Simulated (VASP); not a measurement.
BeSnSb2:

```
Be Sn Sb
1.0
     4.27623    0.00000    0.00000
    -2.13812    3.70333    0.00000
     0.00000    0.00000    7.16301
Be Sn Sb
1 1 2
Direct
  0.33333 0.66667 0.97590
  0.66667 0.33333 0.52474
  0.33333 0.66667 0.33418
  0.66667 0.33333 0.91518
```

Base run:

* Program: VASP 6.6.1
* Functional: r2SCAN
* Potentials or basis: VASP PAW PBE potentials, release 64 (Be, Sn_d, Sb)
* Cutoff: 520 eV
* k mesh: 12 × 12 × 4
* Occupations: fermi-dirac, width 0.02 eV
* Spin: no spin polarisation

Its results: band gap on the k mesh zero (filled and empty bands touch); pressure 0.1 GPa; largest force 0.032 eV/Å.

Problem. The run is repeated on the same cell with these changes: functional from r2SCAN to PBE; further incar settings from ALGO = Normal; EDIFF = 1e-06; NBANDS = 21 to ALGO = Normal; EDIFF = 1e-07; NBANDS = 21. What comes out?

Solution. Band gap on the k mesh zero (bands 13 and 14 overlap by 0.13 eV); pressure 1.0 GPa; largest force 0.301 eV/Å.

Caveats: spin-orbit coupling is left out, which moves the levels of the heavy elements; the PAW data sets were made with another functional, which shifts forces and pressure a little (at least some runs).

Wall-clock times with 4 atoms in the input: PBE single point, 1.9 min; r2SCAN single point, 5.8 min. They ran on one MPI rank of Intel Xeon Platinum 8259CL (Skylake/Cascade Lake). Launch command: `mpirun -np 1 vasp_std > vasp.out`. This isn't a like-for-like benchmark. The hosts were shared with other jobs.
